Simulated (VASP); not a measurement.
## Zn: relaxation of cell and atoms with LDA

Zn:

```xyz
2
Lattice="2.6144 0.0000 0.0000 -1.3072 2.2641 0.0000 0.0000 0.0000 4.8732" Properties=species:S:1:pos:R:3 pbc="T T T"
Zn    0.0000    1.5094    1.2183
Zn    1.3072    0.7547    3.6549
```

```json
{
  "Program": "VASP 6.6.1",
  "Task": "relaxation of cell and atoms",
  "Functional": "LDA",
  "Potentials or basis": "VASP PAW LDA potentials, release 64 (Zn)",
  "Cutoff": "600 eV",
  "k mesh": "15 × 15 × 8",
  "Occupations": "gaussian, width 0.1 eV",
  "Spin": "no spin polarisation",
  "Dipole correction": "no",
  "Further INCAR settings": "ALGO = Normal; EDIFF = 1e-06; IBRION = 2; EDIFFG = -0.002; NSW = 100; ISIF = 3"
}
```

| Property | Result |
| --- | --- |
| Relaxed volume | 13.76 Å³/atom |
| Relaxed cell | a = 2.555 Å, b = 2.555 Å, c = 4.870 Å, α = 90.00°, β = 90.00°, γ = 120.00° |
| Space group after relaxing (to 0.1 Å) | P6_3/mmc (No. 194) |
| Energy gained by relaxing | 14.2 meV/atom |
| Ionic steps | 19 |
| Pressure after relaxing | 0.0 GPa |
| Band gap on the k mesh | zero (bands 12 and 13 overlap by 5.04 eV) |

The path:
```csv
step,energy change (eV),largest force (eV/Å),pressure (GPa),volume (Å³)
1,0.0000,0.0000,-4.84,28.85
2,-0.0258,0.0000,1.78,27.06
3,-0.0282,0.0000,0.19,27.43
4,-0.0282,0.0000,0.11,27.46
5,-0.0284,0.0000,0.10,27.51
6,-0.0284,0.0000,0.02,27.55
7,-0.0284,0.0000,-0.06,27.54
8,-0.0284,0.0000,0.14,27.53
9,-0.0284,0.0000,-0.17,27.54
10,-0.0284,0.0000,0.04,27.53
11,-0.0284,0.0000,-0.01,27.54
12,-0.0284,0.0000,-0.05,27.54
13,-0.0284,0.0000,0.05,27.52
14,-0.0284,0.0000,0.03,27.53
15,-0.0284,0.0000,-0.04,27.53
16,-0.0284,0.0000,0.03,27.53
17,-0.0284,0.0000,-0.06,27.53
18,-0.0284,0.0000,0.04,27.53
19,-0.0284,0.0000,-0.01,27.53
```

Final structure:
```cif
data_structure
_symmetry_space_group_name_H-M 'P 1'
_symmetry_Int_Tables_number 1
_cell_length_a 2.5549
_cell_length_b 2.5549
_cell_length_c 4.8698
_cell_angle_alpha 90.000
_cell_angle_beta 90.000
_cell_angle_gamma 120.000
_cell_volume 27.53
loop_
_atom_site_label
_atom_site_type_symbol
_atom_site_fract_x
_atom_site_fract_y
_atom_site_fract_z
_atom_site_occupancy
Zn1 Zn 0.33333 0.66667 0.25000 1
Zn2 Zn 0.66667 0.33333 0.75000 1
```

Levels at points of the mesh, in eV from the Fermi level:
```
           k point  band 8  band 9  band 10  band 11  band 12  band 13  band 14  band 15  band 16
(0.00, 0.00, 0.00)   -7.50   -7.50    -7.28    -7.28    -4.19    -3.27    13.58    17.67    19.29
(0.00, 0.00, 0.50)   -7.99   -7.38    -7.38    -7.38    -7.38     4.43     4.43    20.64    20.64
```

Wall time 3.1 min on 1 thread of Intel(R) Xeon(R) 6975P-C (Granite Rapids), with other jobs on the host, peak memory 0.19 GiB.
